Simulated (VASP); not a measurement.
# B5Ru3 in VASP: notebook

Runs on B5Ru3. Level: PBE. Tasks: single point, relaxation of cell and atoms.

Everything below comes from runs of VASP 6.6.1. Logs are shortened: lines on timing, memory, paths and dates and some standing lists are left out, and cuts for length are marked.

### 1 The cell of the first run

The typed cell holds 8 atoms: a = 2.917 Å, b = 2.917 Å, c = 10.115 Å, α = 89.99°, β = 90.01°, γ = 120.01°.

### 2 Single point, PBE

Contents of INCAR:

```
SYSTEM = B5Ru3
PREC = Accurate
ENCUT = 520
EDIFF = 1E-6
ISMEAR = 0
SIGMA = 0.2
LREAL = .False.
LASPH = .True.
NELM = 100
ALGO = Normal
ISIF = 2
LWAVE = .False.
LCHARG = .False.
GGA = PE
NBANDS = 38
```

Contents of KPOINTS:

```
Automatic mesh
0
Gamma
  12 12 2
  0 0 0
```

Contents of POSCAR:

```
B5Ru3
1.0
    2.9167379907     -0.0002254446     -0.0001831020
   -1.4585649248      2.5260285924      0.0002178740
   -0.0004444498      0.0003826561     10.1153058714
B Ru
5 3
Direct
    0.3333315362      0.6666709109      0.6423000107
    0.6665987301      0.3333463715      0.7163114348
    0.3333681352      0.6666655418      0.3577027349
    0.6666364229      0.3333155525      0.2836849535
   -0.0000185513     -0.0000219920      0.0000025929
    0.3333751024      0.6667133282      0.8585122271
    0.3333836591      0.6666744853      0.1414892951
    0.6666582988      0.3333024683      0.4999967509
```

Potentials or basis: VASP PAW PBE potentials, release 64 (B, Ru_pv).

Run with:

```bash
$ cat potpaw_PBE.64/B/POTCAR potpaw_PBE.64/Ru_pv/POTCAR > POTCAR
$ mpirun -np 1 vasp_std > vasp.out
```

OUTCAR:

```text
SYSTEM = B5Ru3
   PREC = Accurate
   ENCUT = 520
   EDIFF = 1E-6
   ISMEAR = 0
   LREAL = .False.
   LASPH = .True.
   NELM = 100
   ISIF = 2
   GGA = PE

 ion  position               nearest neighbor table
   1  0.333  0.667  0.642-   2 1.84   2 1.84   2 1.84   6 2.19   8 2.22   8 2.22   8 2.22
   2  0.667  0.333  0.716-   1 1.84   1 1.84   1 1.84   8 2.19   6 2.21   6 2.21   6 2.21
   3  0.333  0.667  0.358-   4 1.84   4 1.84   4 1.84   7 2.19   8 2.22   8 2.22   8 2.22
   4  0.667  0.333  0.284-   3 1.84   3 1.84   3 1.84   8 2.19   7 2.21   7 2.21   7 2.21
   5  1.000  1.000  0.000-   6 2.21   7 2.21   7 2.21   6 2.21   7 2.21   6 2.21
   6  0.333  0.667  0.859-   1 2.19   5 2.21   5 2.21   5 2.21   2 2.21   2 2.21   2 2.21   7 2.86

   7  0.333  0.667  0.141-   3 2.19   5 2.21   5 2.21   5 2.21   4 2.21   4 2.21   4 2.21   6 2.86

   8  0.667  0.333  0.500-   4 2.19   2 2.19   1 2.22   3 2.22   1 2.22   3 2.22   3 2.22   1 2.22

  LATTYP: Found a base centered monoclinic cell.
 ALAT       =    20.8512594092
 B/A-ratio  =     0.1398714662
 C/A-ratio  =     0.4851172627
 COS(beta)  =    -0.9702014921

  Lattice vectors:

 A1 = (  -1.4581204750,   2.5256459363, -10.1150879974)
 A2 = (  -2.9162935409,  -0.0001572115, -10.1151227694)
 A3 = (  -0.0004444498,   0.0003826561,  10.1153058714)

Analysis of symmetry for initial positions (statically):
=====================================================================
 Subroutine PRICEL returns:
 Original cell was already a primitive cell.

 Routine SETGRP: Setting up the symmetry group for a
 base centered monoclinic supercell.

 Subroutine GETGRP returns: Found  1 space group operations
 (whereof  1 operations were pure point group operations)
 out of a pool of  4 trial point group operations.

The static configuration has the point symmetry C_1 .

Analysis of symmetry for dynamics (positions and initial velocities):
=====================================================================
 Subroutine PRICEL returns:
 Original cell was already a primitive cell.

 Routine SETGRP: Setting up the symmetry group for a
 base centered monoclinic supercell.

 Subroutine GETGRP returns: Found  1 space group operations
 (whereof  1 operations were pure point group operations)
 out of a pool of  4 trial point group operations.

The dynamic configuration has the point symmetry C_1 .

 Subroutine INISYM returns: Found  1 space group operations
 (whereof  1 operations are pure point group operations),
 and found     1 'primitive' translations

----------------------------------------------------------------------------------------

                                     Primitive cell

  volume of cell :      74.5239

  direct lattice vectors                    reciprocal lattice vectors
     2.916737991 -0.000225445 -0.000183102     0.342864061  0.197974597  0.000007576
    -1.458564925  2.526028592  0.000217874     0.000030599  0.395896007 -0.000014975
    -0.000444450  0.000382656 10.115305871     0.000006206 -0.000004944  0.098860086

  length of vectors
     2.916738005  2.916887406 10.115305888     0.395916286  0.395896009  0.098860086

  position of ions in fractional coordinates (direct lattice)
     0.333331536  0.666670911  0.642300011
     0.666598730  0.333346371  0.716311435
     0.333368135  0.666665542  0.357702735
     0.666636423  0.333315552  0.283684953
     0.999981449  0.999978008  0.000002593
     0.333375102  0.666713328  0.858512227
     0.333383659  0.666674485  0.141489295
     0.666658299  0.333302468  0.499996751

  ion indices of the primitive-cell ions
   primitive index   ion index
                 1           1
                 2           2
                 3           3
                 4           4
                 5           5
                 6           6
                 7           7
                 8           8

----------------------------------------------------------------------------------------
[... 26 lines left out ...]
|           WW  WW  A    A  R   R   N   NN  II  N   NN  G    G                |
|           W    W  A    A  R    R  N    N  II  N    N   GGGG   !!!           |
|                                                                             |
|     Your reciprocal lattice and k-lattice belong to different lattice       |
|     classes:                                                                |
|                                                                             |
|        The reciprocal lattice is triclinic,                                 |
|        whereas your k-lattice is base-centered monoclinic.                  |
|                                                                             |
|     Results are often still useful ...                                      |
|                                                                             |
 -----------------------------------------------------------------------------

 Subroutine IBZKPT returns following result:
 ===========================================

 Found    148 irreducible k-points:

 Following reciprocal coordinates:
            Coordinates               Weight
  0.000000  0.000000  0.000000      1.000000
  0.083333 -0.000000 -0.000000      2.000000
  0.166667  0.000000 -0.000000      2.000000
  0.250000 -0.000000  0.000000      2.000000
  0.333333 -0.000000 -0.000000      2.000000
  0.416667 -0.000000 -0.000000      2.000000
[... 16 lines left out ...]
  0.250000  0.166667 -0.000000      2.000000
  0.333333  0.166667 -0.000000      2.000000
 [... further k-points ...]
   k-points           NKPTS =    148   k-points in BZ     NKDIM =    148   number of bands    NBANDS=     38
   number of dos      NEDOS =    301   number of ions     NIONS =      8
   total plane-waves  NPLWV =  46080
   dimension x,y,z NGX =    24 NGY =   24 NGZ =   80
   dimension x,y,z NGXF=    48 NGYF=   48 NGZF=  160
   ions per type =               5   3
   NGX,Y,Z   is equivalent  to a cutoff of  13.68, 13.68, 13.15 a.u.
   NGXF,Y,Z  is equivalent  to a cutoff of  27.36, 27.36, 26.30 a.u.
 SYSTEM =  B5Ru3
   PREC   = accura    normal or accurate (medium, high low for compatibility)
   ISTART =      0    job   : 0-new  1-cont  2-samecut
   ICHARG =      2    charge: 1-file 2-atom 10-const
   ISPIN  =      1    spin polarized calculation?
   LNONCOLLINEAR =      F non collinear calculations
   LSORBIT =      F    spin-orbit coupling
   LASPH  =      T    aspherical Exc in radial PAW
   ENCUT  =  520.0 eV  38.22 Ry    6.18 a.u.   5.42  5.42 18.81*2*pi/ulx,y,z
   NELM   =    100;   NELMIN=  2; NELMDL= -5     # of ELM steps
   EDIFF  = 0.1E-05   stopping-criterion for ELM
   LREAL  =      F    real-space projection
   EDIFFG = 0.1E-04   stopping-criterion for IOM
   NSW    =      0    number of steps for IOM
   IBRION =     -1    ionic relax: 0-MD 1-quasi-New 2-CG
   NFREE  =      0    steps in history (QN), initial steepest desc. (CG)
   ISIF   =      2    stress and relaxation
   ISYM   =      2    0-nonsym 1-usesym 2-fastsym
   POTIM  = 0.5000    time-step for ionic-motion
   TEBEG  =    0.0;   TEEND  =   0.0 temperature during run
   PSTRESS=    0.0 pullay stress
   NELECT =      57.0000    total number of electrons
   NUPDOWN=      -1.0000    fix difference up-down
   EMIN   =  10.00;   EMAX   =-10.00  energy-range for DOS
   EFERMI =   0.00;   METHOD = LEGACY
   ISMEAR =     0;   SIGMA  =   0.20  broadening in eV -4-tet -1-fermi 0-gaus
   EFERMI_NEDOS =   21; number of points for ismear=-14 and -15
   IALGO  =     38    algorithm
   IMIX   =      4    mixing-type and parameters
     AMIX     =   0.40;   BMIX     =  1.00
     AMIX_MAG =   1.60;   BMIX_MAG =  1.00
  volume/ion in A,a.u.               =       9.32        62.86
  Fermi-wavevector in a.u.,A,eV,Ry     =   1.497159  2.829221 30.497268  2.241486
  Thomas-Fermi vector in A             =   2.609083
   LORBIT       =      0    0 simple, 1 ext, 2 COOP (PROOUT), +10 PAW based schemes
   GGA     = PE    functional components
   LHFCALC =     F    Hartree Fock is set to
   AEXX    =    0.0000 exact exchange contribution
   IVDW    =     0    specifies the selected vdW correction
   LEPSILON=     F    determine dielectric tensor
   LRPA    =     F    only Hartree local field effects (RPA)
 non-spin polarized calculation
 Gauss-broadening in eV      SIGMA  =   0.20
  energy-cutoff  :      520.00
  volume of cell :       74.52
 maximum number of plane-waves:      2071
 NGX is ok and might be reduce to    24
   NGX = 11   NGY = 11   NGZ = 37

 number of electron      56.9999996 magnetization

 Free energy of the ion-electron system (eV)
  ---------------------------------------------------
  ext. energy  EPLUGINS =         0.00000000
  ---------------------------------------------------
  free energy    TOTEN  =       -63.27801116 eV

  energy without entropy =      -63.22067569  energy(sigma->0) =      -63.24934342

 E-fermi :  10.7421     XC(G=0): -13.2126

 val. band max:       10.7389009677   @ k =   0.3333   0.4167   0.5000
 cond. band min:      10.7700890089   @ k =   0.3333   0.3333   0.5000
 fundamental gap:      0.0311880412
 Fermi energy:        10.7420712078

 k-point     1 :       0.0000    0.0000    0.0000
  band No.  band energies     occupation
      1     -33.3781      2.00000
      2     -33.0532      2.00000
      3     -32.8890      2.00000
      4     -32.7602      2.00000
      5     -32.7602      2.00000
      6     -32.4259      2.00000
[... 973 lines left out ...]
     37      17.0379      0.00000
     38      17.4115      0.00000

 [... further k-points ...]

------------------------ aborting loop because EDIFF is reached ----------------------------------------

  FORCE on cell =-STRESS in cart. coord.  units (eV):
  Direction    XX          YY          ZZ          XY          YZ          ZX
  --------------------------------------------------------------------------------------
  -------------------------------------------------------------------------------------
  Total        0.0292043      0.0329000      0.0762068      0.0095441     -0.0088853      0.0107459
  in kB        0.6278583      0.7073114      1.6383589      0.2051882     -0.1910229      0.2310243
  external PRESSURE =       0.9911762 kB  Pullay stress =       0.0000000 kB

 VOLUME and BASIS-vectors are now :
 -----------------------------------------------------------------------------
  energy-cutoff  :      520.00
  volume of cell :       74.52
      direct lattice vectors                 reciprocal lattice vectors
     2.916737991 -0.000225445 -0.000183102     0.342864061  0.197974597  0.000007576
    -1.458564925  2.526028592  0.000217874     0.000030599  0.395896007 -0.000014975
    -0.000444450  0.000382656 10.115305871     0.000006206 -0.000004944  0.098860086

 POSITION                                       TOTAL-FORCE (eV/Angst)
 -----------------------------------------------------------------------------------
     -0.00043      1.68420      6.49715         0.000240     -0.000492      0.001263
      1.45777      0.84217      7.24566         0.001284      0.000191     -0.006499
     -0.00019      1.68408      3.61836        -0.000327     -0.000787     -0.001675
      1.45812      0.84192      2.86951         0.000863      0.000358      0.006565
      1.45815      2.52575      0.00006         0.001001      0.000616      0.000023
     -0.00046      1.68439      8.68420        -0.001026     -0.000964      0.004724
     -0.00006      1.68402      1.43129        -0.001183     -0.000305     -0.005497
      1.45810      0.84197      5.05757        -0.000851      0.001383      0.001097
 -----------------------------------------------------------------------------------
    total drift:                               -0.000005     -0.000000     -0.000545

  FREE ENERGIE OF THE ION-ELECTRON SYSTEM (eV)
  ---------------------------------------------------
  free  energy   TOTEN  =       -63.2780111551 eV

  energy  without entropy=      -63.2206756907  energy(sigma->0) =      -63.24934342
```

It took 15 min on 1 thread of Oxide Virtual Turin-like, shared host; peak memory 0.4 GiB.

What came out:

```yaml
Free_energy: -63.2780 eV
Pressure: 0.1 GPa
Largest_force: 0.007 eV/Å
```

Forces in eV/Å, atoms in the order of the input:
```
B    0.000  0.000  0.001
B    0.001  0.000 -0.006
B    0.000 -0.001 -0.002
B    0.001  0.000  0.007
B    0.001  0.001  0.000
Ru  -0.001 -0.001  0.005
Ru  -0.001  0.000 -0.005
Ru  -0.001  0.001  0.001
```

### 3 Relaxation of cell and atoms, PBE

This run uses another cell than the first one, of 9.25 Å³/atom, 0.993 times its volume.

Contents of INCAR:

```
SYSTEM = B5Ru3
  ALGO = Normal
  EDIFF = 1E-6
  EDIFFG = -0.01
  ENCUT = 600
  GGA = PE
  IBRION = 2
  ISIF = 3
  ISMEAR = 0
  LASPH = .TRUE.
  LCHARG = .FALSE.
  LREAL = .FALSE.
  LWAVE = .FALSE.
  NELM = 80
  NSW = 100
  PREC = Accurate
  SIGMA = 0.1
```

Contents of KPOINTS:

```
k-points
0
G
  12 12 4
  0 0 0
```

Contents of POSCAR:

```
B5Ru3
1.0
    2.9165096078      0.0000000000      0.0000000000
   -1.4582548039      2.5257714107      0.0000000000
    0.0000000000      0.0000000000     10.0480101476
B Ru
5 3
Direct
    0.3333333333      0.6666666667      0.6428487647
    0.6666666667      0.3333333333      0.7199624350
    0.3333333333      0.6666666667      0.3571512353
    0.6666666667      0.3333333333      0.2800375650
    0.6666666667      0.3333333333      0.0000000000
    0.3333333333      0.6666666667      0.1403508560
    0.3333333333      0.6666666667      0.8596491440
    0.6666666667      0.3333333333      0.5000000000
```

Potentials or basis: VASP PAW PBE potentials, release 64 (B, Ru_pv).

Run with:

```bash
$ cat potpaw_PBE.64/B/POTCAR potpaw_PBE.64/Ru_pv/POTCAR > POTCAR
$ mpirun -np 1 vasp_std > vasp.out
```

Wall time 15 min (1 thread of Oxide Virtual Turin-like, shared host); peak memory 0.27 GiB.

Results (log left out):

```
Free energy                            : -63.7079 eV
Relaxed volume                         : 9.27 Å³/atom
Relaxed cell                           : a = 2.922 Å, b = 2.922 Å, c = 10.026 Å, α = 90.00°, β = 90.00°, γ = 120.00°
Space group after relaxing (to 0.05 Å) : P-6m2 (No. 187)
Energy gained by relaxing              : 0.2 meV/atom
Ionic steps                            : 5
Pressure after relaxing                : 0.0 GPa
Largest force after relaxing           : 0.010 eV/Å
```

Forces in eV/Å, atoms in the order of the input:
```
B    0.000  0.000 -0.005
B    0.000  0.000  0.010
B    0.000  0.000  0.005
B    0.000  0.000 -0.010
B    0.000  0.000  0.000
Ru   0.000  0.000  0.006
Ru   0.000  0.000 -0.006
Ru   0.000  0.000  0.000
```

Stress tensor (GPa, compression positive):
```
0.01 0.00 0.00
0.00 0.01 0.00
0.00 0.00 0.12
```

Step by step:
| step | energy change (eV) | largest force (eV/Å) | pressure (GPa) | volume (Å³) |
| --- | --- | --- | --- | --- |
| 1 | 0.0000 | 0.0756 | 0.39 | 74.02 |
| 2 | -0.0012 | 0.0579 | -0.27 | 74.26 |
| 3 | -0.0015 | 0.0405 | -0.08 | 74.19 |
| 4 | -0.0016 | 0.0096 | 0.09 | 74.15 |
| 5 | -0.0016 | 0.0096 | 0.05 | 74.15 |

Final structure:
```
CELL_PARAMETERS angstrom
2.92236 0.00000 0.00000
-1.46118 2.53083 0.00000
0.00000 0.00000 10.02596
ATOMIC_POSITIONS crystal
B 0.33333 0.66667 0.64264
B 0.66667 0.33333 0.72017
B 0.33333 0.66667 0.35736
B 0.66667 0.33333 0.27983
B 0.66667 0.33333 0.00000
Ru 0.33333 0.66667 0.14055
Ru 0.33333 0.66667 0.85945
Ru 0.66667 0.33333 0.50000
```

Levels at points of the mesh, in eV from the Fermi level:
| k point | band 26 | band 27 | band 28 | band 29 | band 30 | band 31 | band 32 | band 33 |
| --- | --- | --- | --- | --- | --- | --- | --- | --- |
| (0.00, 0.00, 0.00) | -2.69 | -2.69 | -1.49 | -1.49 | 1.20 | 2.15 | 2.15 | 3.28 |
| (0.50, 0.00, 0.00) | -1.58 | -1.06 | -0.16 | 0.10 | 0.26 | 1.09 | 1.21 | 1.79 |
| (0.00, 0.00, 0.50) | -2.23 | -2.23 | -1.75 | -1.75 | 1.18 | 2.46 | 2.46 | 3.00 |
| (0.50, 0.00, 0.50) | -1.23 | -0.39 | -0.30 | 0.08 | 0.62 | 0.99 | 1.25 | 1.51 |

### 4 Relaxation of cell and atoms, PBE

Contents of INCAR:

```
PREC = Accurate ; ENCUT = 600
EDIFF = 1E-6 ; ISMEAR = 0
SIGMA = 0.1 ; LREAL = False
LASPH = True ; NELM = 80
ALGO = Normal ; ISIF = 3
LWAVE = False ; LCHARG = False
GGA = PE ; IBRION = 2
NSW = 100 ; EDIFFG = -0.01
```

Contents of KPOINTS:

```
regular mesh
0
Gamma
  12 12 4
```

Contents of POSCAR:

```
B5Ru3
1.0
    2.9155984098      0.0000000000      0.0000000000
   -1.4577992049      2.5249822901      0.0000000000
    0.0000000000      0.0000000000     10.1165107346
B Ru
5 3
Direct
    0.3333333333      0.6666666667      0.6424622661
    0.6666666667      0.3333333333      0.7162902619
    0.3333333333      0.6666666667      0.3575377339
    0.6666666667      0.3333333333      0.2837097381
    0.0000000000      0.0000000000      0.0000000000
    0.3333333333      0.6666666667      0.8588680233
    0.3333333333      0.6666666667      0.1411319767
    0.6666666667      0.3333333333      0.5000000000
```

Run with:

```bash
$ cat potpaw_PBE.64/B/POTCAR potpaw_PBE.64/Ru_pv/POTCAR > POTCAR
$ mpirun -np 1 vasp_std > vasp.out
```

Run time: 14 min. Hardware: 1 thread of Oxide Virtual Turin-like, shared host; peak memory 0.28 GiB.

It converged, with:

```
Free energy                            : -63.2573 eV
Relaxed volume                         : 9.32 Å³/atom
Relaxed cell                           : a = 2.918 Å, b = 2.918 Å, c = 10.109 Å, α = 90.00°, β = 90.00°, γ = 120.00°
Space group after relaxing (to 0.05 Å) : P-6m2 (No. 187)
Energy gained by relaxing              : 0.0 meV/atom
Ionic steps                            : 6
Pressure after relaxing                : -0.1 GPa
Largest force after relaxing           : 0.009 eV/Å
```

Forces on the atoms (eV/Å):
```
B    0.000  0.000 -0.009
B    0.000  0.000  0.000
B    0.000  0.000  0.009
B    0.000  0.000  0.000
B    0.000  0.000  0.000
Ru   0.000  0.000  0.002
Ru   0.000  0.000 -0.002
Ru   0.000  0.000  0.000
```

The path:
| step | energy change (eV) | largest force (eV/Å) | pressure (GPa) | volume (Å³) |
| --- | --- | --- | --- | --- |
| 1 | 0.0000 | 0.0626 | 0.04 | 74.48 |
| 2 | -0.0003 | 0.0349 | 0.10 | 74.50 |
| 3 | -0.0003 | 0.0264 | 0.08 | 74.50 |
| 4 | -0.0003 | 0.0265 | 0.08 | 74.49 |
| 5 | -0.0004 | 0.0040 | -0.13 | 74.54 |
| 6 | -0.0004 | 0.0093 | -0.07 | 74.53 |

Final structure:
```xyz
8
Lattice="2.9178 0.0000 0.0000 -1.4589 2.5269 0.0000 0.0000 0.0000 10.1089" Properties=species:S:1:pos:R:3 pbc="T T T"
B     0.0000    1.6846    6.4933
B     1.4589    0.8423    7.2420
B     0.0000    1.6846    3.6156
B     1.4589    0.8423    2.8669
B     0.0000    0.0000    0.0000
Ru    0.0000    1.6846    8.6800
Ru    0.0000    1.6846    1.4289
Ru    1.4589    0.8423    5.0545
```

Levels at points of the mesh, in eV from the Fermi level:
| k point | band 25 | band 26 | band 27 | band 28 | band 29 | band 30 | band 31 | band 32 | band 33 | band 34 |
| --- | --- | --- | --- | --- | --- | --- | --- | --- | --- | --- |
| (0.00, 0.00, 0.00) | -2.63 | -2.15 | -2.15 | -1.36 | -1.36 | 0.77 | 1.52 | 1.52 | 3.11 | 3.11 |
| (0.50, 0.00, 0.00) | -1.92 | -1.85 | -1.48 | -0.08 | 0.15 | 0.24 | 0.89 | 1.15 | 1.86 | 2.28 |
| (0.00, 0.00, 0.50) | -2.87 | -2.05 | -2.05 | -1.55 | -1.55 | 0.76 | 2.22 | 2.22 | 2.45 | 2.45 |
| (0.50, 0.00, 0.50) | -2.76 | -2.02 | -0.43 | 0.15 | 0.24 | 0.44 | 0.89 | 1.09 | 1.29 | 1.75 |

### 5 The runs side by side

| task | cell | k mesh | cutoff (eV) | smearing | gap on the mesh (eV) | pressure (GPa) | relaxed volume (Å³/atom) | largest force (eV/Å) |
| --- | --- | --- | --- | --- | --- | --- | --- | --- |
| single point | a = 2.917, b = 2.917, c = 10.115 Å, angles 90.0, 90.0, 120.0°, 8 atoms | 12 × 12 × 2 | 520 | gaussian 0.2 eV | none | 0.1 | - | 0.01 |
| relaxation of cell and atoms | relaxed from a = 2.917, b = 2.917, c = 10.048 Å, angles 90.0, 90.0, 120.0°, 8 atoms | 12 × 12 × 4 | 600 | gaussian 0.1 eV | none | 0.0 | 9.27 | 0.01 |
| relaxation of cell and atoms | relaxed from a = 2.916, b = 2.916, c = 10.117 Å, angles 90.0, 90.0, 120.0°, 8 atoms | 12 × 12 × 4 | 600 | gaussian 0.1 eV | none | -0.1 | 9.32 | 0.01 |

Alike in all rows: level PBE; potentials or basis VASP PAW PBE potentials, release 64 (B, Ru_pv); no spin polarisation.

Absolute energies hang on the potentials; compare differences alone.
